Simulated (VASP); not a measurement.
The system is SnH2.

```
CELL_PARAMETERS angstrom
3.58204 0.00000 0.00000
-1.79102 3.10214 0.00000
0.00000 0.00000 3.57028
ATOMIC_POSITIONS crystal
Sn 0.00000 0.00000 0.00000
H 0.33333 0.66667 0.50000
H 0.66667 0.33333 0.50000
```

The cell was generated, and may not be a known phase.

```yaml
Program: VASP 6.6.1
Task: relaxation of cell and atoms
Functional: PBE
Potentials_or_basis: VASP PAW PBE potentials, release 64 (Sn_d, H)
Cutoff: 500 eV
k_mesh: 5 × 5 × 4
Occupations: gaussian, width 0.15 eV
Spin: no spin polarisation
```

At the start: pressure -7.5 GPa; volume 13.22 Å³/atom.

Question: Where does the relaxation end?

Answer: Over 4 steps the energy falls by 75.0 meV/atom and the volume is 10.67 Å³/atom (-19.3 %); space group P6/mmm (No. 191, to 0.1 Å) before and after.

Step by step:
```
step  energy change (eV)  largest force (eV/Å)  pressure (GPa)  volume (Å³)
   1              0.0000                0.0000           -7.53        39.67
   2             -0.1451                0.0000           -5.13        36.21
   3             -0.2239                0.0000           -0.67        32.59
   4             -0.2251                0.0000            0.38        32.02
```

Final structure:
```
Sn H
1.0
     3.36898    0.00000    0.00000
    -1.68449    2.91762    0.00000
     0.00000    0.00000    3.25736
Sn H
1 2
Direct
  0.00000 0.00000 0.00000
  0.33333 0.66667 0.50000
  0.66667 0.33333 0.50000
```

Caveat: the k points lie up to 0.48 Å⁻¹ apart in the final cell, too coarse for converged energies and pressures of a metal; the volume moved by over 15 % at a fixed basis, so the end points are rough.

Time and hardware: the PBE cell relaxation behind this (3 atoms in its input) took 30 s (wall time) on one MPI rank of Intel Xeon (Emerald Rapids). The command was `mpirun -np 1 vasp_std > vasp.out`. The host was shared with other jobs.
